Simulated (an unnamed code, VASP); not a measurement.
# One calculation of Zr4ScO, two programs

```xyz
6
Lattice="2.9937 0.0000 0.0000 0.0000 2.9937 0.0000 0.0000 0.0000 13.0195" Properties=species:S:1:pos:R:3 pbc="T T T"
Zr    1.4969    1.4969    2.5895
Zr    0.0000    0.0000    7.9944
Zr    0.0000    0.0000    5.0251
Zr    1.4969    1.4969   10.4299
Sc    0.0000    0.0000    0.0000
O     1.4969    1.4969    6.5097
```

Change from the starting cell: species swapped into the Hf4AgPd type (P4/mmm, No. 123).

Alike in both runs: functional PBE; k mesh 6 × 6 × 2; occupations gaussian, width 0.1 eV; no spin polarisation.

The unnamed code relaxed the structure, and its values are those at the end. VASP's run is a single point on that final structure, the one shown.

|  | VASP | unnamed code |
| --- | --- | --- |
| version | VASP 6.6.1 | unnamed code |
| potentials or method | VASP PAW PBE potentials, release 64 (Zr_sv, Sc_sv, O) | scalar-relativistic, plane waves, PAW |
| plane-wave cutoff (eV) | 600 | 420 |
| valence electrons in the cell | 65 | 65 |

```csv
,VASP,unnamed code,unnamed code less VASP
gap on the k mesh at the Fermi level (eV),none,none,-
pressure (GPa),0.0,-0.1,-0.04
rms of the force components (eV/Å),0.015,0.011,-0.0037
```

A gap of «none» marks a metal or a gap that the smearing closes.

Run times:

- unnamed code: 55 s of wall time on 1 thread of an Intel Xeon 6975P-C (Granite Rapids), started by `dft run input.yaml --threads 1 --pin off --max-ram 2560MiB --backend cpu --events-out ev --progress --plain --runs-dir out`.

Each time is that of a single run on a host shared with other jobs, which can slow it. The unnamed code's time covers its whole relaxation, of 12 steps. The unnamed code was a development build. These times show the scale of the cost.
